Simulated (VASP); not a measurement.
# Sn (Im-3m) in VASP: notebook, part 2 of 2

VASP 6.6.1. The steps go on from the part before.

## Step 3: Relaxation of cell and atoms, LDA

This run uses another cell than the first one, of 27.20 Å³/atom.

Contents of INCAR:

```
PREC = Accurate
ENCUT = 500
EDIFF = 1E-7
ISMEAR = -1
SIGMA = 0.1
LREAL = False
LASPH = True
NELM = 120
ALGO = Normal
ISIF = 3
LWAVE = False
LCHARG = False
GGA = CA
IBRION = 2
NSW = 80
EDIFFG = -0.005
GGA_COMPAT = False
NELMIN = 4
```

Contents of KPOINTS:

```
regular mesh
0
Gamma
  12 12 12
```

Contents of POSCAR:

```
Sn
1.0
   -1.8946500000      1.8946500000      1.8946500000
    1.8946500000     -1.8946500000      1.8946500000
    1.8946500000      1.8946500000     -1.8946500000
Sn
1
Direct
    0.0000000000      0.0000000000      0.0000000000
```

Potentials or basis: VASP PAW LDA potentials, release 64 (Sn_d).

The run is started by

```
$ cat potpaw_LDA.64/Sn_d/POTCAR > POTCAR
$ mpirun -np 1 vasp_std > vasp.out
```

OUTCAR:

```text
PREC = Accurate
   ENCUT = 500
   EDIFF = 1E-7
   ISMEAR = -1
   LREAL = False
   LASPH = True
   NELM = 120
   ISIF = 3
   GGA = CA
   IBRION = 2
   NSW = 80
   EDIFFG = -0.005
   NELMIN = 4

 ion  position               nearest neighbor table
   1  0.000  0.000  0.000-

  LATTYP: Found a body centered cubic cell.
 ALAT       =     3.7893000000

  Lattice vectors:

 A1 = (  -1.8946500000,   1.8946500000,   1.8946500000)
 A2 = (   1.8946500000,  -1.8946500000,   1.8946500000)
 A3 = (   1.8946500000,   1.8946500000,  -1.8946500000)

Analysis of symmetry for initial positions (statically):
=====================================================================
 Subroutine PRICEL returns:
 Original cell was already a primitive cell.

 Routine SETGRP: Setting up the symmetry group for a
 body centered cubic supercell.

 Subroutine GETGRP returns: Found 48 space group operations
 (whereof 48 operations were pure point group operations)
 out of a pool of 48 trial point group operations.

The static configuration has the point symmetry O_h .

Analysis of symmetry for dynamics (positions and initial velocities):
=====================================================================
 Subroutine PRICEL returns:
 Original cell was already a primitive cell.

 Routine SETGRP: Setting up the symmetry group for a
 body centered cubic supercell.

 Subroutine GETGRP returns: Found 48 space group operations
 (whereof 48 operations were pure point group operations)
 out of a pool of 48 trial point group operations.

The dynamic configuration has the point symmetry O_h .

 Subroutine INISYM returns: Found 48 space group operations
 (whereof 48 operations are pure point group operations),
 and found     1 'primitive' translations

----------------------------------------------------------------------------------------

                                     Primitive cell

[... 127 lines left out ...]

 number of electron      13.9999996 magnetization

 Free energy of the ion-electron system (eV)
  ---------------------------------------------------
  ext. energy  EPLUGINS =         0.00000000
  ---------------------------------------------------
  free energy    TOTEN  =        -4.43285279 eV

  energy without entropy =       -4.41368415  energy(sigma->0) =       -4.42326847

------------------------ aborting loop because EDIFF is reached ----------------------------------------

  FORCE on cell =-STRESS in cart. coord.  units (eV):
  Direction    XX          YY          ZZ          XY          YZ          ZX
  --------------------------------------------------------------------------------------
  -------------------------------------------------------------------------------------
  Total       -0.5867236     -0.5867236     -0.5867236      0.0000000     -0.0000000     -0.0000000
  in kB      -34.5539103    -34.5539103    -34.5539103      0.0000000     -0.0000000     -0.0000000
  external PRESSURE =     -34.5539103 kB  Pullay stress =       0.0000000 kB
[... 57 lines left out ...]
--------------------------------------- Ionic step        3  -------------------------------------------

 number of electron      13.9999998 magnetization

 Free energy of the ion-electron system (eV)
  ---------------------------------------------------
  ext. energy  EPLUGINS =         0.00000000
  ---------------------------------------------------
  free energy    TOTEN  =        -4.45360960 eV

  energy without entropy =       -4.43717242  energy(sigma->0) =       -4.44539101

 E-fermi :   8.6989     XC(G=0): -10.9280

 val. band max:        8.6773961276   @ k =  -0.4167   0.4167   0.4167
 cond. band min:       8.7574248505   @ k =   0.1667   0.1667   0.0833
 fundamental gap:      0.0800287229
 Fermi energy:         8.6989150973

 k-point     1 :       0.0000    0.0000    0.0000
  band No.  band energies     occupation
      1     -12.8420      2.00000
      2     -12.8420      2.00000
      3     -12.8420      2.00000
      4     -12.6691      2.00000
      5     -12.6691      2.00000
      6      -2.9473      2.00000
      7      17.1374      0.00000
      8      17.1374      0.00000
      9      17.1374      0.00000
     10      21.0103      0.00000
     11      21.0103      0.00000
[... 309 lines left out ...]
 k-point    24 :       0.4167    0.0833    0.0833
  band No.  band energies     occupation
      1     -12.8847      2.00000
      2     -12.8103      2.00000
      3     -12.6779      2.00000
      4     -12.6752      2.00000
      5     -12.5950      2.00000
      6       2.3592      2.00000
      7       4.2815      2.00000
      8      10.5985      0.00000
      9      12.1097      0.00000
     10      19.5466      0.00000
     11      19.9259      0.00000

 [... further k-points ...]

------------------------ aborting loop because EDIFF is reached ----------------------------------------

  FORCE on cell =-STRESS in cart. coord.  units (eV):
  Direction    XX          YY          ZZ          XY          YZ          ZX
  --------------------------------------------------------------------------------------
  -------------------------------------------------------------------------------------
  Total        0.0009932      0.0009932      0.0009932     -0.0000000      0.0000000     -0.0000000
  in kB        0.0626498      0.0626498      0.0626498     -0.0000000      0.0000000     -0.0000000
  external PRESSURE =       0.0626498 kB  Pullay stress =       0.0000000 kB
[... 16 lines left out ...]
  FREE ENERGIE OF THE ION-ELECTRON SYSTEM (eV)
  ---------------------------------------------------
  free  energy   TOTEN  =        -4.4536095984 eV

  energy  without entropy=       -4.4371724234  energy(sigma->0) =       -4.44539101

 reached required accuracy - stopping structural energy minimisation
```

CONTCAR:

```text
Sn
   1.00000000000000
    -1.8517624492249976    1.8517624492249976    1.8517624492249976
     1.8517624492249976   -1.8517624492249976    1.8517624492249976
     1.8517624492249976    1.8517624492249976   -1.8517624492249976
  Sn
     1
Direct
     0.0000000000000000    0.0000000000000000    0.0000000000000000

  0.00000000E+00  0.00000000E+00  0.00000000E+00
```

Run time: 18 s. Hardware: 1 thread of Intel Xeon (Emerald Rapids), shared host; peak memory 0.14 GiB.

Results:

```yaml
Free_energy: -4.4536 eV
Relaxed_volume: 25.40 Å³/atom
Relaxed_cell: a = 3.207 Å, b = 3.207 Å, c = 3.207 Å, α = 109.47°, β = 109.47°, γ = 109.47°
Space_group_after_relaxing_to_0.1_Å: Im-3m (No. 229)
Energy_gained_by_relaxing: 20.8 meV/atom
Ionic_steps: 3
Pressure_after_relaxing: 0.0 GPa
Band_gap_on_the_k_mesh: zero (bands 7 and 8 overlap by 11.13 eV)
```

The path:
```
step  energy change (eV)  largest force (eV/Å)  pressure (GPa)  volume (Å³)
   1              0.0000                0.0000           -3.46        27.20
   2             -0.0193                0.0000            1.09        24.96
   3             -0.0208                0.0000            0.01        25.40
```

Final structure:
```cif
data_structure
_symmetry_space_group_name_H-M 'P 1'
_symmetry_Int_Tables_number 1
_cell_length_a 3.2073
_cell_length_b 3.2073
_cell_length_c 3.2073
_cell_angle_alpha 109.471
_cell_angle_beta 109.471
_cell_angle_gamma 109.471
_cell_volume 25.40
loop_
_atom_site_label
_atom_site_type_symbol
_atom_site_fract_x
_atom_site_fract_y
_atom_site_fract_z
_atom_site_occupancy
Sn1 Sn 0.00000 0.00000 0.00000 1
```

Levels at points of the mesh, in eV from the Fermi level:
| k point | band 4 | band 5 | band 6 | band 7 | band 8 | band 9 | band 10 | band 11 |
| --- | --- | --- | --- | --- | --- | --- | --- | --- |
| (0.00, 0.00, 0.00) | -21.37 | -21.37 | -11.65 | 8.44 | 8.44 | 8.44 | 12.31 | 12.31 |
| (0.50, 0.00, 0.00) | -21.37 | -21.26 | -6.58 | -4.78 | 3.74 | 5.61 | 8.39 | 8.56 |
| (0.50, 0.50, 0.50) | -21.29 | -21.29 | -2.24 | -0.61 | -0.61 | -0.61 | 3.91 | 3.91 |

Caveat: spin-orbit coupling is left out, which moves the levels of the heavy elements.

The gap in the log of VASP goes by the Fermi energy; the results here count the filled bands.